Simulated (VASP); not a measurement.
A run of VASP 6.6.1 is set up as follows.

Contents of INCAR:

```
SYSTEM = SiC
PREC = Accurate
ENCUT = 600
EDIFF = 1E-6
ISMEAR = 0
SIGMA = 0.01
LREAL = .False.
LASPH = .True.
NELM = 120
ALGO = Normal
ISIF = 2
LWAVE = .False.
LCHARG = .False.
GGA = CA
NBANDS = 11
GGA_COMPAT = .False.
```

Contents of KPOINTS:

```
Automatic mesh
0
Gamma
  4 4 4
  0 0 0
```

POSCAR

```
SiC
1.0
    0.0000000000      2.1780523476      2.1780523476
    2.1780523476      0.0000000000      2.1780523476
    2.1780523476      2.1780523476      0.0000000000
Si C
1 1
Direct
    0.0000000000      0.0000000000      0.0000000000
    0.2500000000      0.2500000000      0.2500000000
```

Potentials or basis: VASP PAW LDA potentials, release 64 (Si, C).

Command:

```bash
$ cat potpaw_LDA.64/Si/POTCAR potpaw_LDA.64/C/POTCAR > POTCAR
$ mpirun -np 1 vasp_std > vasp.out
```

Problem. Predict the pressure.

Solution. -3.5 GPa.

Problem. Predict the band gap on the k mesh.

Solution. 1.25 eV, indirect (least direct gap 4.46 eV).

Caveat: the k points lie up to 0.62 Å⁻¹ apart. A k mesh can miss the band edges.

Run time: the LDA single point behind this (2 atoms in its input) took 4.3 s on one MPI rank of Intel Xeon Platinum 8259CL (Skylake/Cascade Lake). The host was shared, so the time is rough.
